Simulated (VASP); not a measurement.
A run of VASP 6.6.1 is set up as follows.

The input INCAR:

```
PREC = Accurate ; ENCUT = 600
EDIFF = 1E-6 ; ISMEAR = 0
SIGMA = 0.2 ; LREAL = False
LASPH = True ; NELM = 120
ALGO = Normal ; ISIF = 2
LWAVE = False ; LCHARG = False
GGA = PE ; NBANDS = 27
GGA_COMPAT = False
```

KPOINTS

```
regular mesh
0
Gamma
  4 4 4
```

The input POSCAR:

```
SiBN2
1.0
    2.8467118356      1.6435498446      3.7688604512
   -2.8467118356      1.6435498446      3.7688604512
    0.0000000000     -3.2870996892      3.7688604512
Si B N
2 2 4
Direct
    0.7061188700      0.7061188700      0.7061188700
    0.2938811300      0.2938811300      0.2938811300
    0.8844643241      0.8844643241      0.8844643241
    0.1155356759      0.1155356759      0.1155356759
    0.5000000000      0.5000000000      0.0000000000
    0.0000000000      0.5000000000      0.5000000000
    0.5000000000      0.0000000000      0.5000000000
    0.0000000000      0.0000000000      0.0000000000
```

Potentials or basis: VASP PAW PBE potentials, release 64 (Si, B, N).

Launch:

```console
$ cat potpaw_PBE.64/Si/POTCAR potpaw_PBE.64/B/POTCAR potpaw_PBE.64/N/POTCAR > POTCAR
$ mpirun -np 1 vasp_std > vasp.out
```

Task: What does it give for the band gap on the k mesh?

Result: Zero (bands 17 and 18 overlap by 0.41 eV).

Task: What does it give for the largest force?

Result: 0.035 eV/Å.

Stress tensor (GPa, compression positive):
```
 0.03  0.00  0.00
 0.00  0.03  0.00
 0.00  0.00 -0.35
```

Run time: the PBE single point behind this (8 atoms in its input) took 45 s of wall time on one MPI rank of Intel Xeon (Emerald Rapids). The host was shared, so the time is rough.
